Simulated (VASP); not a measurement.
# B (Fm-3m) in VASP: single point with PBE

Aim: the single point of B with PBE.

All numbers are computed with VASP 6.6.1; they aren't measurements. Logs are shortened: lines on timing, memory, paths and dates and some standing lists are left out, and cuts for length are marked.

**1. The cell of the first run**

Symmetry: Fm-3m, No. 225, cubic system. The conventional cell has a = 2.646 Å, b = 2.646 Å, c = 2.646 Å, α = 90.00°, β = 90.00°, γ = 90.00°. B (site symmetry m-3m) has 12 B at 1.87 Å within 2.5 Å.

This isn't the form of B at room conditions, which is rhombohedral.

**2. Single point, PBE (4.63 Å³/atom)**

Input file INCAR:

```
PREC = Accurate
ENCUT = 500
EDIFF = 1E-6
ISMEAR = -1
SIGMA = 0.08
LREAL = False
LASPH = True
NELM = 120
ALGO = Normal
ISIF = 2
LWAVE = False
LCHARG = False
GGA = PE
NBANDS = 8
GGA_COMPAT = False
```

Input file KPOINTS:

```
Automatic mesh
0
Gamma
  24 24 24
```

Input file POSCAR:

```
B
1.0
    0.0000000000      1.3232317859      1.3232317859
    1.3232317859      0.0000000000      1.3232317859
    1.3232317859      1.3232317859      0.0000000000
B
1
Direct
    0.0000000000      0.0000000000      0.0000000000
```

Potentials or basis: VASP PAW PBE potentials, release 64 (B).

Launch:

```sh
cat potpaw_PBE.64/B/POTCAR > POTCAR
mpirun -np 1 vasp_std > vasp.out
```

OUTCAR:

```text
PREC = Accurate
   ENCUT = 500
   EDIFF = 1E-6
   ISMEAR = -1
   LREAL = False
   LASPH = True
   NELM = 120
   ISIF = 2
   GGA = PE

 ion  position               nearest neighbor table
   1  0.000  0.000  0.000-

  LATTYP: Found a face centered cubic cell.
 ALAT       =     2.6464635718

  Lattice vectors:

 A1 = (   0.0000000000,   1.3232317859,   1.3232317859)
 A2 = (   1.3232317859,   0.0000000000,   1.3232317859)
 A3 = (   1.3232317859,   1.3232317859,   0.0000000000)

Analysis of symmetry for initial positions (statically):
=====================================================================
 Subroutine PRICEL returns:
 Original cell was already a primitive cell.

 Routine SETGRP: Setting up the symmetry group for a
 face centered cubic supercell.

 Subroutine GETGRP returns: Found 48 space group operations
 (whereof 48 operations were pure point group operations)
 out of a pool of 48 trial point group operations.

The static configuration has the point symmetry O_h .

Analysis of symmetry for dynamics (positions and initial velocities):
=====================================================================
 Subroutine PRICEL returns:
 Original cell was already a primitive cell.

 Routine SETGRP: Setting up the symmetry group for a
 face centered cubic supercell.

 Subroutine GETGRP returns: Found 48 space group operations
 (whereof 48 operations were pure point group operations)
 out of a pool of 48 trial point group operations.

The dynamic configuration has the point symmetry O_h .

 Subroutine INISYM returns: Found 48 space group operations
 (whereof 48 operations are pure point group operations),
 and found     1 'primitive' translations

----------------------------------------------------------------------------------------

                                     Primitive cell

  volume of cell :       4.6338

  direct lattice vectors                    reciprocal lattice vectors
     0.000000000  1.323231786  1.323231786    -0.377862749  0.377862749  0.377862749
     1.323231786  0.000000000  1.323231786     0.377862749 -0.377862749  0.377862749
     1.323231786  1.323231786  0.000000000     0.377862749  0.377862749 -0.377862749

  length of vectors
     1.871332338  1.871332338  1.871332338     0.654477479  0.654477479  0.654477479

  position of ions in fractional coordinates (direct lattice)
     0.000000000  0.000000000  0.000000000

  ion indices of the primitive-cell ions
   primitive index   ion index
                 1           1

----------------------------------------------------------------------------------------

 KPOINTS: Automatic mesh

Automatic generation of k-mesh.
 Grid dimensions read from file:
 generate k-points for:   24   24   24

 Generating k-lattice:

  Cartesian coordinates                     Fractional coordinates (reciprocal lattice)
    -0.015744281  0.015744281  0.015744281     0.041666667  0.000000000  0.000000000
     0.015744281 -0.015744281  0.015744281     0.000000000  0.041666667  0.000000000
     0.015744281  0.015744281 -0.015744281     0.000000000  0.000000000  0.041666667

  Length of vectors
     0.027269895  0.027269895  0.027269895

  Shift w.r.t. Gamma in fractional coordinates (k-lattice)
     0.000000000  0.000000000  0.000000000

 Subroutine IBZKPT returns following result:
 ===========================================

 Found    413 irreducible k-points:

 Following reciprocal coordinates:
            Coordinates               Weight
  0.000000  0.000000  0.000000      1.000000
  0.041667  0.000000  0.000000      8.000000
  0.083333  0.000000  0.000000      8.000000
  0.125000  0.000000  0.000000      8.000000
  0.166667  0.000000  0.000000      8.000000
  0.208333  0.000000  0.000000      8.000000
[... 16 lines left out ...]
  0.416667  0.041667  0.000000     24.000000
  0.458333  0.041667  0.000000     24.000000
 [... further k-points ...]
   k-points           NKPTS =    413   k-points in BZ     NKDIM =    413   number of bands    NBANDS=      8
   number of dos      NEDOS =    301   number of ions     NIONS =      1
   total plane-waves  NPLWV =   2744
   dimension x,y,z NGX =    14 NGY =   14 NGZ =   14
   dimension x,y,z NGXF=    28 NGYF=   28 NGZF=   28
   ions per type =               1
   NGX,Y,Z   is equivalent  to a cutoff of  12.44, 12.44, 12.44 a.u.
   NGXF,Y,Z  is equivalent  to a cutoff of  24.87, 24.87, 24.87 a.u.
 SYSTEM =  unknown system
   PREC   = accura    normal or accurate (medium, high low for compatibility)
   ISTART =      0    job   : 0-new  1-cont  2-samecut
   ICHARG =      2    charge: 1-file 2-atom 10-const
   ISPIN  =      1    spin polarized calculation?
   LNONCOLLINEAR =      F non collinear calculations
   LSORBIT =      F    spin-orbit coupling
   LASPH  =      T    aspherical Exc in radial PAW
   ENCUT  =  500.0 eV  36.75 Ry    6.06 a.u.   3.41  3.41  3.41*2*pi/ulx,y,z
   NELM   =    120;   NELMIN=  2; NELMDL= -5     # of ELM steps
   EDIFF  = 0.1E-05   stopping-criterion for ELM
   LREAL  =      F    real-space projection
   EDIFFG = 0.1E-04   stopping-criterion for IOM
   NSW    =      0    number of steps for IOM
   IBRION =     -1    ionic relax: 0-MD 1-quasi-New 2-CG
   NFREE  =      0    steps in history (QN), initial steepest desc. (CG)
   ISIF   =      2    stress and relaxation
   ISYM   =      2    0-nonsym 1-usesym 2-fastsym
   POTIM  = 0.5000    time-step for ionic-motion
   TEBEG  =    0.0;   TEEND  =   0.0 temperature during run
   PSTRESS=    0.0 pullay stress
   NELECT =       3.0000    total number of electrons
   NUPDOWN=      -1.0000    fix difference up-down
   EMIN   =  10.00;   EMAX   =-10.00  energy-range for DOS
   EFERMI =   0.00;   METHOD = LEGACY
   ISMEAR =    -1;   SIGMA  =   0.08  broadening in eV -4-tet -1-fermi 0-gaus
   EFERMI_NEDOS =   21; number of points for ismear=-14 and -15
   IALGO  =     38    algorithm
   IMIX   =      4    mixing-type and parameters
     AMIX     =   0.40;   BMIX     =  1.00
     AMIX_MAG =   1.60;   BMIX_MAG =  1.00
  volume/ion in A,a.u.               =       4.63        31.27
  Fermi-wavevector in a.u.,A,eV,Ry     =   1.416237  2.676300 27.289583  2.005728
  Thomas-Fermi vector in A             =   2.537593
   LORBIT       =      0    0 simple, 1 ext, 2 COOP (PROOUT), +10 PAW based schemes
   GGA     = PE    functional components
   LHFCALC =     F    Hartree Fock is set to
   AEXX    =    0.0000 exact exchange contribution
   IVDW    =     0    specifies the selected vdW correction
   LEPSILON=     F    determine dielectric tensor
   LRPA    =     F    only Hartree local field effects (RPA)
 non-spin polarized calculation
  energy-cutoff  :      500.00
  volume of cell :        4.63
 maximum number of plane-waves:       127
 NGX is ok and might be reduce to    14

 number of electron       3.0000000 magnetization

 Free energy of the ion-electron system (eV)
  ---------------------------------------------------
  ext. energy  EPLUGINS =         0.00000000
  ---------------------------------------------------
  free energy    TOTEN  =        -5.02199055 eV

  energy without entropy =       -5.01842571  energy(sigma->0) =       -5.02020813

 E-fermi :  13.7723     XC(G=0): -14.0591

 val. band max:       13.7349073168   @ k =   0.4583   0.2083   0.0417
 cond. band min:      13.7747804837   @ k =   0.5000   0.2500   0.1250
 fundamental gap:      0.0398731669
 Fermi energy:        13.7722816068

 k-point     1 :       0.0000    0.0000    0.0000
  band No.  band energies     occupation
      1      -8.4779      2.00000
      2      33.5640      0.00000
      3      33.5640      0.00000
      4      33.5640      0.00000
      5      51.0236      0.00000
      6      51.0236      0.00000
      7      51.0236      0.00000
      8      54.9794      0.00000

 k-point     2 :       0.0417    0.0000    0.0000
  band No.  band energies     occupation
      1      -8.3930      2.00000
      2      33.0705      0.00000
      3      33.4571      0.00000
      4      33.4571      0.00000
      5      49.8484      0.00000
      6      51.2515      0.00000
      7      51.2515      0.00000
      8      56.8552      0.00000

 k-point     3 :       0.0833    0.0000    0.0000
  band No.  band energies     occupation
      1      -8.1384      2.00000
      2      31.6392      0.00000
      3      33.1594      0.00000
      4      33.1594      0.00000
      5      48.4689      0.00000
      6      51.8707      0.00000
      7      51.8707      0.00000
      8      60.0623      0.00000

 k-point     4 :       0.1250    0.0000    0.0000
  band No.  band energies     occupation
      1      -7.7143      2.00000
      2      29.4523      0.00000
      3      32.7282      0.00000
      4      32.7282      0.00000
      5      47.7969      0.00000
      6      52.6581      0.00000
      7      52.6581      0.00000
      8      59.9419      0.00000

 k-point     5 :       0.1667    0.0000    0.0000
  band No.  band energies     occupation
      1      -7.1209      2.00000
      2      26.7869      0.00000
      3      32.2297      0.00000
      4      32.2297      0.00000
      5      47.7785      0.00000
      6      53.1472      0.00000
      7      53.1472      0.00000
      8      58.0176      0.00000
[... 177 lines left out ...]
 k-point    22 :       0.3750    0.0417    0.0000
  band No.  band energies     occupation
      1      -2.1471      2.00000
      2      13.5966      1.79976
      3      29.4828      0.00000
      4      30.6207      0.00000
      5      46.1828      0.00000
      6      49.7234      0.00000
      7      52.3741      0.00000
      8      53.6496      0.00000

 k-point    23 :       0.4167    0.0417    0.0000
  band No.  band energies     occupation
      1      -0.7516      2.00000
      2      11.2047      2.00000
      3      29.4086      0.00000
      4      30.2237      0.00000
      5      45.5736      0.00000
      6      48.7684      0.00000
      7      52.6430      0.00000
      8      53.9763      0.00000

 k-point    24 :       0.4583    0.0417    0.0000
  band No.  band energies     occupation
      1       0.5819      2.00000
      2       9.2190      2.00000
      3      29.4402      0.00000
      4      29.8838      0.00000
      5      45.2299      0.00000
      6      48.0526      0.00000
      7      52.3204      0.00000
      8      54.9176      0.00000

 [... further k-points ...]

------------------------ aborting loop because EDIFF is reached ----------------------------------------

  FORCE on cell =-STRESS in cart. coord.  units (eV):
  Direction    XX          YY          ZZ          XY          YZ          ZX
  --------------------------------------------------------------------------------------
  -------------------------------------------------------------------------------------
  Total        2.9221811      2.9221811      2.9221811      0.0000000     -0.0000000      0.0000000
  in kB     1010.3688158   1010.3688158   1010.3688158      0.0000000     -0.0000000      0.0000000
  external PRESSURE =    1010.3688158 kB  Pullay stress =       0.0000000 kB

 VOLUME and BASIS-vectors are now :
 -----------------------------------------------------------------------------
  energy-cutoff  :      500.00
  volume of cell :        4.63
      direct lattice vectors                 reciprocal lattice vectors
     0.000000000  1.323231786  1.323231786    -0.377862749  0.377862749  0.377862749
     1.323231786  0.000000000  1.323231786     0.377862749 -0.377862749  0.377862749
     1.323231786  1.323231786  0.000000000     0.377862749  0.377862749 -0.377862749

 POSITION                                       TOTAL-FORCE (eV/Angst)
 -----------------------------------------------------------------------------------
      0.00000      0.00000      0.00000        -0.000000     -0.000000     -0.000000
 -----------------------------------------------------------------------------------
    total drift:                               -0.000000     -0.000000     -0.000000

  FREE ENERGIE OF THE ION-ELECTRON SYSTEM (eV)
  ---------------------------------------------------
  free  energy   TOTEN  =        -5.0219905543 eV

  energy  without entropy=       -5.0184257096  energy(sigma->0) =       -5.02020813
```

Run time: 8.3 s. Hardware: 1 thread of Intel Xeon 8481C, shared host; peak memory 0.11 GiB.

Results:

```yaml
Free_energy: -5.0220 eV
Pressure: 101.0 GPa
Band_gap_on_the_k_mesh: zero (an odd number of electrons rules out a gap without spin polarisation)
```

Caveat: the cell stands under pressure; an odd number of electrons without spin polarisation forces a metal; a magnetic or distorted state may lie lower.

The gap in the log of VASP goes by the Fermi energy; the results here count the filled bands.